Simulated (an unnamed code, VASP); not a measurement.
# Si3C2 in VASP and in the unnamed code

```
Si C
1.0
     4.23551    0.00000    0.00000
     0.00000    4.23551    0.00000
     0.00000    0.00000    4.23551
Si C
3 2
Direct
  0.00000 0.50000 0.50000
  0.50000 0.00000 0.50000
  0.50000 0.50000 0.00000
  0.50000 0.50000 0.50000
  0.00000 0.00000 0.00000
```

Alike in both runs: task relaxation of cell and atoms; functional PBE; k mesh 4 × 4 × 4; occupations gaussian, width 0.1 eV; no spin polarisation.

|  | VASP | unnamed code |
| --- | --- | --- |
| version | VASP 6.6.1 | unnamed code |
| potentials or method | VASP PAW PBE potentials, release 64 (Si, C), cutoff 600 eV | scalar-relativistic, plane waves, PAW |
| valence electrons in the cell | 20 | 20 |

```tsv
	VASP	unnamed code	unnamed code less VASP
gap on the k mesh at the Fermi level, each at its own relaxed structure (eV)	none	none	-
relaxed volume (Å³/atom)	12.90	12.94	+0.033
relaxed cell length with the largest relative difference (Å)	4.011	4.014	+0.0034
```

A gap of «none» marks a metal or a gap that the smearing closes.

The k mesh is coarse, so the values compare programs but aren't converged. Noted on VASP's run: the volume moved by over 15 %.

Run times:

|  | VASP | unnamed code |
| --- | --- | --- |
| wall time | not given | 7.8 s |
| run on | 1 core | 1 thread |
| processor | Intel Xeon 8259CL | Arm Neoverse N1 |
| launch command | `mpirun -np 1 vasp_std > vasp.out` | `dft run input.yaml --threads 1 --pin off --max-ram 2560MiB --backend cpu --events-out ev --progress --plain --runs-dir out` |

Each run was timed once on a shared host, so it is rough. The unnamed code's time covers its whole relaxation, of 5 steps. The unnamed code was a development build.
